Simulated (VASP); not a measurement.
# HgTe (Amm2) in VASP: notebook

Runs on HgTe. Level: PBEsol. Tasks: single point.

All numbers are computed with VASP 6.6.1; they aren't measurements. Logs are shortened: lines on timing, memory, paths and dates and some standing lists are left out, and cuts for length are marked.

## (1) The cell of the first run

The typed cell holds 4 atoms: a = 4.242 Å, b = 4.242 Å, c = 6.009 Å, α = 90.00°, β = 90.00°, γ = 90.01°.

## (2) Single point, PBEsol (mode 7 (91.4 1/cm) frozen in, largest displacement -0.200 Å)

Contents of INCAR:

```
SYSTEM = HgTe
PREC = Accurate ; ENCUT = 520
EDIFF = 1E-6 ; ISMEAR = 0
SIGMA = 0.15 ; LREAL = .FALSE.
LASPH = .TRUE. ; NELM = 100
ALGO = Normal ; ISIF = 2
LWAVE = .FALSE. ; LCHARG = .FALSE.
GGA = PS ; NBANDS = 26
```

Contents of KPOINTS:

```
regular mesh
0
G
  12 12 8
  0 0 0
```

Contents of POSCAR:

```
HgTe
1.0
    2.9995453784     -3.0001352822      0.0000000000
    2.9995453784      3.0001352822      0.0000000000
    0.0000000000      0.0000000000      6.0086701413
Hg Te
2 2
Direct
    0.2286152879      0.7713847121      0.7500000000
    0.7289788181      0.2710211819      0.2500000000
    0.7831985378      0.2168014622      0.7500000000
    0.2834651228      0.7165348772      0.2500000000
```

Potentials or basis: VASP PAW PBE potentials, release 64 (Hg, Te).

On the command line:

```
cat potpaw_PBE.64/Hg/POTCAR potpaw_PBE.64/Te/POTCAR > POTCAR
mpirun -np 1 vasp_std > vasp.out
```

OUTCAR:

```text
SYSTEM = HgTe
   PREC = Accurate
   ENCUT = 520
   EDIFF = 1E-6
   ISMEAR = 0
   LREAL = .FALSE.
   LASPH = .TRUE.
   NELM = 100
   ISIF = 2
   GGA = PS

 ion  position               nearest neighbor table
   1  0.229  0.771  0.750-   3 2.67   3 3.02   3 3.02   4 3.02   4 3.02   3 3.33
   2  0.729  0.271  0.250-   4 2.67   4 3.02   4 3.02   3 3.02   3 3.02   4 3.33
   3  0.783  0.217  0.750-   1 2.67   1 3.02   1 3.02   2 3.02   2 3.02   1 3.33
   4  0.283  0.717  0.250-   2 2.67   2 3.02   2 3.02   1 3.02   1 3.02   2 3.33

  LATTYP: Found a base centered orthorhombic cell.
 ALAT       =     5.9990907568
 B/A-ratio  =     1.0001966644
 C/A-ratio  =     1.0015968061

  Lattice vectors:

 A1 = (   2.9995453784,  -3.0001352822,   0.0000000000)
 A2 = (   2.9995453784,   3.0001352822,   0.0000000000)
 A3 = (   0.0000000000,   0.0000000000,   6.0086701413)

Analysis of symmetry for initial positions (statically):
=====================================================================
 Subroutine PRICEL returns:
 Original cell was already a primitive cell.

 Routine SETGRP: Setting up the symmetry group for a
 base centered orthorhombic supercell.

 Subroutine GETGRP returns: Found  4 space group operations
 (whereof  2 operations were pure point group operations)
 out of a pool of  8 trial point group operations.

The static configuration has the point symmetry C_1h.
 The point group associated with its full space group is C_2v.

Analysis of symmetry for dynamics (positions and initial velocities):
=====================================================================
 Subroutine PRICEL returns:
 Original cell was already a primitive cell.

 Routine SETGRP: Setting up the symmetry group for a
 base centered orthorhombic supercell.

 Subroutine GETGRP returns: Found  4 space group operations
 (whereof  2 operations were pure point group operations)
 out of a pool of  8 trial point group operations.

The dynamic configuration has the point symmetry C_1h.
 The point group associated with its full space group is C_2v.

 Subroutine INISYM returns: Found  4 space group operations
 (whereof  2 operations are pure point group operations),
 and found     1 'primitive' translations

----------------------------------------------------------------------------------------

                                     Primitive cell

  volume of cell :     108.1445

  direct lattice vectors                    reciprocal lattice vectors
     2.999545378 -3.000135282  0.000000000     0.166691927 -0.166659151  0.000000000
     2.999545378  3.000135282  0.000000000     0.166691927  0.166659151  0.000000000
     0.000000000  0.000000000  6.008670141     0.000000000  0.000000000  0.166426177

  length of vectors
     4.242414901  4.242414901  6.008670141     0.235714809  0.235714809  0.166426177

  position of ions in fractional coordinates (direct lattice)
     0.228615288  0.771384712  0.750000000
     0.728978818  0.271021182  0.250000000
     0.783198538  0.216801462  0.750000000
     0.283465123  0.716534877  0.250000000

  ion indices of the primitive-cell ions
   primitive index   ion index
                 1           1
                 2           2
                 3           3
                 4           4

----------------------------------------------------------------------------------------

 KPOINTS: regular mesh

Automatic generation of k-mesh.
 Grid dimensions read from file:
 generate k-points for:   12   12    8

 Generating k-lattice:

  Cartesian coordinates                     Fractional coordinates (reciprocal lattice)
     0.013890994 -0.013888263  0.000000000     0.083333333  0.000000000  0.000000000
     0.013890994  0.013888263  0.000000000     0.000000000  0.083333333  0.000000000
     0.000000000  0.000000000  0.020803272     0.000000000  0.000000000  0.125000000

  Length of vectors
     0.019642901  0.019642901  0.020803272

  Shift w.r.t. Gamma in fractional coordinates (k-lattice)
     0.000000000  0.000000000  0.000000000

 Subroutine IBZKPT returns following result:
 ===========================================

 Found    215 irreducible k-points:

 Following reciprocal coordinates:
            Coordinates               Weight
  0.000000  0.000000  0.000000      1.000000
  0.083333 -0.000000  0.000000      4.000000
  0.166667  0.000000  0.000000      4.000000
  0.250000  0.000000  0.000000      4.000000
  0.333333 -0.000000  0.000000      4.000000
  0.416667  0.000000  0.000000      4.000000
[... 16 lines left out ...]
  0.500000  0.166667  0.000000      4.000000
 -0.416667  0.166667  0.000000      4.000000
 [... further k-points ...]
   k-points           NKPTS =    215   k-points in BZ     NKDIM =    215   number of bands    NBANDS=     26
   number of dos      NEDOS =    301   number of ions     NIONS =      4
   total plane-waves  NPLWV =  49152
   dimension x,y,z NGX =    32 NGY =   32 NGZ =   48
   dimension x,y,z NGXF=    64 NGYF=   64 NGZF=   96
   ions per type =               2   2
   NGX,Y,Z   is equivalent  to a cutoff of  12.54, 12.54, 13.28 a.u.
   NGXF,Y,Z  is equivalent  to a cutoff of  25.08, 25.08, 26.56 a.u.
 SYSTEM =  HgTe
   PREC   = accura    normal or accurate (medium, high low for compatibility)
   ISTART =      0    job   : 0-new  1-cont  2-samecut
   ICHARG =      2    charge: 1-file 2-atom 10-const
   ISPIN  =      1    spin polarized calculation?
   LNONCOLLINEAR =      F non collinear calculations
   LSORBIT =      F    spin-orbit coupling
   LASPH  =      T    aspherical Exc in radial PAW
   ENCUT  =  520.0 eV  38.22 Ry    6.18 a.u.   7.89  7.89 11.17*2*pi/ulx,y,z
   NELM   =    100;   NELMIN=  2; NELMDL= -5     # of ELM steps
   EDIFF  = 0.1E-05   stopping-criterion for ELM
   LREAL  =      F    real-space projection
   EDIFFG = 0.1E-04   stopping-criterion for IOM
   NSW    =      0    number of steps for IOM
   IBRION =     -1    ionic relax: 0-MD 1-quasi-New 2-CG
   NFREE  =      0    steps in history (QN), initial steepest desc. (CG)
   ISIF   =      2    stress and relaxation
   ISYM   =      2    0-nonsym 1-usesym 2-fastsym
   POTIM  = 0.5000    time-step for ionic-motion
   TEBEG  =    0.0;   TEEND  =   0.0 temperature during run
   PSTRESS=    0.0 pullay stress
   NELECT =      36.0000    total number of electrons
   NUPDOWN=      -1.0000    fix difference up-down
   EMIN   =  10.00;   EMAX   =-10.00  energy-range for DOS
   EFERMI =   0.00;   METHOD = LEGACY
   ISMEAR =     0;   SIGMA  =   0.15  broadening in eV -4-tet -1-fermi 0-gaus
   EFERMI_NEDOS =   21; number of points for ismear=-14 and -15
   IALGO  =     38    algorithm
   IMIX   =      4    mixing-type and parameters
     AMIX     =   0.40;   BMIX     =  1.00
     AMIX_MAG =   1.60;   BMIX_MAG =  1.00
  volume/ion in A,a.u.               =      27.04       182.45
  Fermi-wavevector in a.u.,A,eV,Ry     =   1.134595  2.144073 17.514853  1.287305
  Thomas-Fermi vector in A             =   2.271299
   LORBIT       =      0    0 simple, 1 ext, 2 COOP (PROOUT), +10 PAW based schemes
   GGA     = PS    functional components
   LHFCALC =     F    Hartree Fock is set to
   AEXX    =    0.0000 exact exchange contribution
   IVDW    =     0    specifies the selected vdW correction
   LEPSILON=     F    determine dielectric tensor
   LRPA    =     F    only Hartree local field effects (RPA)
 non-spin polarized calculation
 Gauss-broadening in eV      SIGMA  =   0.15
  energy-cutoff  :      520.00
  volume of cell :      108.14
 maximum number of plane-waves:      2950
   NGX = 15   NGY = 15   NGZ = 23

 number of electron      35.9999999 magnetization

 Free energy of the ion-electron system (eV)
  ---------------------------------------------------
  ext. energy  EPLUGINS =         0.00000000
  ---------------------------------------------------
  free energy    TOTEN  =        -8.09859368 eV

  energy without entropy =       -8.06817707  energy(sigma->0) =       -8.08338538

 E-fermi :   4.7606     XC(G=0): -10.2568

 val. band max:        4.7565345387   @ k =   0.1667   0.0833   0.2500
 cond. band min:       4.7682536121   @ k =  -0.1667   0.0833   0.1250
 fundamental gap:      0.0117190734
 Fermi energy:         4.7605809256

 k-point     1 :       0.0000    0.0000    0.0000
  band No.  band energies     occupation
      1      -7.6961      2.00000
      2      -6.5760      2.00000
      3      -2.3628      2.00000
      4      -2.3536      2.00000
      5      -2.1946      2.00000
      6      -2.1708      2.00000
[... 18 lines left out ...]
     25      12.6992      0.00000
     26      13.1427      0.00000

 k-point     2 :       0.0833   -0.0000    0.0000
  band No.  band energies     occupation
      1      -7.6528      2.00000
      2      -6.5550      2.00000
      3      -2.3835      2.00000
      4      -2.3580      2.00000
      5      -2.2125      2.00000
      6      -2.1685      2.00000
[... 18 lines left out ...]
     25      12.2863      0.00000
     26      13.2401      0.00000

 k-point     3 :       0.1667    0.0000    0.0000
  band No.  band energies     occupation
      1      -7.5265      2.00000
      2      -6.4999      2.00000
      3      -2.4388      2.00000
      4      -2.3924      2.00000
      5      -2.2392      2.00000
      6      -2.1882      2.00000
[... 18 lines left out ...]
     25      12.0762      0.00000
     26      13.2035      0.00000

 k-point     4 :       0.2500    0.0000    0.0000
  band No.  band energies     occupation
      1      -7.3282      2.00000
      2      -6.4344      2.00000
      3      -2.5111      2.00000
      4      -2.4691      2.00000
      5      -2.2570      2.00000
      6      -2.2502      2.00000
[... 18 lines left out ...]
     25      12.2325      0.00000
     26      12.3214      0.00000
[... 496 lines left out ...]
      1      -6.7785      2.00000
      2      -6.4550      2.00000
      3      -2.4160      2.00000
      4      -2.4074      2.00000
      5      -2.3902      2.00000
      6      -2.2824      2.00000
[... 18 lines left out ...]
     25      11.7371      0.00000
     26      12.4285      0.00000

 k-point    23 :       0.5000    0.1667    0.0000
  band No.  band energies     occupation
      1      -6.5841      2.00000
      2      -6.5748      2.00000
      3      -2.5146      2.00000
      4      -2.4752      2.00000
      5      -2.3245      2.00000
      6      -2.3109      2.00000
[... 18 lines left out ...]
     25      12.0043      0.00000
     26      12.1868      0.00000

 k-point    24 :      -0.4167    0.1667    0.0000
  band No.  band energies     occupation
      1      -6.7607      2.00000
      2      -6.4520      2.00000
      3      -2.6083      2.00000
      4      -2.5879      2.00000
      5      -2.2465      2.00000
      6      -2.2361      2.00000
[... 18 lines left out ...]
     25      11.7619      0.00000
     26      12.1220      0.00000

 [... further k-points ...]

------------------------ aborting loop because EDIFF is reached ----------------------------------------

  FORCE on cell =-STRESS in cart. coord.  units (eV):
  Direction    XX          YY          ZZ          XY          YZ          ZX
  --------------------------------------------------------------------------------------
  -------------------------------------------------------------------------------------
  Total        0.0246366      5.6244014     -0.0216164      0.0000000      0.0000000      0.0000000
  in kB        0.3649944     83.3263305     -0.3202501      0.0000000      0.0000000      0.0000000
  external PRESSURE =      27.7903583 kB  Pullay stress =       0.0000000 kB

 VOLUME and BASIS-vectors are now :
 -----------------------------------------------------------------------------
  energy-cutoff  :      520.00
  volume of cell :      108.14
      direct lattice vectors                 reciprocal lattice vectors
     2.999545378 -3.000135282  0.000000000     0.166691927 -0.166659151  0.000000000
     2.999545378  3.000135282  0.000000000     0.166691927  0.166659151  0.000000000
     0.000000000  0.000000000  6.008670141     0.000000000  0.000000000  0.166426177

 POSITION                                       TOTAL-FORCE (eV/Angst)
 -----------------------------------------------------------------------------------
      2.99955      1.62838      4.50650         0.000000     -1.144115      0.000000
      2.99955     -1.37393      1.50217         0.000000     -1.141122      0.000000
      2.99955     -1.69927      4.50650         0.000000      1.143483      0.000000
      2.99955      1.29927      1.50217         0.000000      1.141754      0.000000
 -----------------------------------------------------------------------------------
    total drift:                               -0.000000      0.000300     -0.000000

  FREE ENERGIE OF THE ION-ELECTRON SYSTEM (eV)
  ---------------------------------------------------
  free  energy   TOTEN  =        -8.0985936841 eV

  energy  without entropy=       -8.0681770716  energy(sigma->0) =       -8.08338538
```

Run time: 4.2 min. Hardware: 1 thread of Intel Xeon Platinum 8559C (Emerald Rapids), shared host; peak memory 0.61 GiB.

Results:

| Item | Value |
| --- | --- |
| Free energy | -8.0986 eV |
| Pressure | 2.8 GPa |
| Largest force | 1.144 eV/Å |
| Band gap on the k mesh | zero (band 18 reaches 5.06 eV, above the bottom of band 19 at 2.53 eV) |

Forces on the atoms (eV/Å):
```
Hg   0.000 -1.144  0.000
Hg   0.000 -1.141  0.000
Te   0.000  1.143  0.000
Te   0.000  1.142  0.000
```

Stress tensor (GPa, compression positive):
```
 0.04  0.00  0.00
 0.00  8.33  0.00
 0.00  0.00 -0.03
```

Caveat: the cell differs from its parent crystal (mode 7 (91.4 1/cm) frozen in, largest displacement -0.200 Å); the PAW data sets were made with another functional, which shifts forces and pressure a little; spin-orbit coupling is left out, which moves the levels of the heavy elements.

## (3) Single point, PBEsol (mode 7 (91.4 1/cm) frozen in, largest displacement +0.150 Å)

Contents of INCAR:

```
PREC = Accurate
ENCUT = 520
EDIFF = 1E-7
ISMEAR = 0
SIGMA = 0.15
LREAL = False
LASPH = True
NELM = 100
ALGO = Normal
ISIF = 2
LWAVE = False
LCHARG = False
GGA = PS
NBANDS = 26
```

Contents of KPOINTS:

```
Automatic mesh
0
Gamma
  12 12 8
```

Contents of POSCAR:

```
HgTe
1.0
    2.9995453784     -3.0001352822      0.0000000000
    2.9995453784      3.0001352822      0.0000000000
    0.0000000000      0.0000000000      6.0086701413
Hg Te
2 2
Direct
    0.2657204451      0.7342795549      0.7500000000
    0.7660839753      0.2339160247      0.2500000000
    0.7248678348      0.2751321652      0.7500000000
    0.2251344198      0.7748655802      0.2500000000
```

Potentials or basis: VASP PAW PBE potentials, release 64 (Hg, Te).

On the command line:

```
cat potpaw_PBE.64/Hg/POTCAR potpaw_PBE.64/Te/POTCAR > POTCAR
mpirun -np 1 vasp_std > vasp.out
```

Wall time 4.1 min (1 thread of Intel Xeon Platinum 8559C (Emerald Rapids), shared host); peak memory 0.61 GiB.

The run converged. Its results:

* Free energy: -8.2510 eV
* Pressure: 1.6 GPa
* Largest force: 0.744 eV/Å
* Band gap on the k mesh: zero (band 18 reaches 5.07 eV, above the bottom of band 19 at 2.44 eV)

Forces on the atoms (eV/Å):
```
Hg   0.000  0.741  0.000
Hg   0.000  0.744  0.000
Te   0.000 -0.742  0.000
Te   0.000 -0.743  0.000
```

Stress tensor (GPa, compression positive):
```
0.15 0.00 0.00
0.00 4.66 0.00
0.00 0.00 0.07
```

Levels at points of the mesh, in eV from the Fermi level:
```
           k point  band 16  band 17  band 18  band 19  band 20  band 21
(0.00, 0.00, 0.00)    -2.10    -0.91    -0.65    -0.65    -0.51     4.55
(0.50, 0.00, 0.00)    -2.53     0.02     0.02     2.20     2.20     4.49
(0.50, 0.50, 0.00)    -2.50    -2.46    -2.45    -2.33    -2.11     4.54
(0.00, 0.00, 0.50)    -1.57    -1.47    -1.47     0.93     0.93     5.26
(0.50, 0.00, 0.50)     0.18     0.30     0.30     2.55     2.55     3.92
(0.50, 0.50, 0.50)    -3.53    -3.29    -3.29     1.95     1.95     4.70
```

Caveat: the cell differs from its parent crystal (mode 7 (91.4 1/cm) frozen in, largest displacement +0.150 Å); the PAW data sets were made with another functional, which shifts forces and pressure a little; spin-orbit coupling is left out, which moves the levels of the heavy elements.
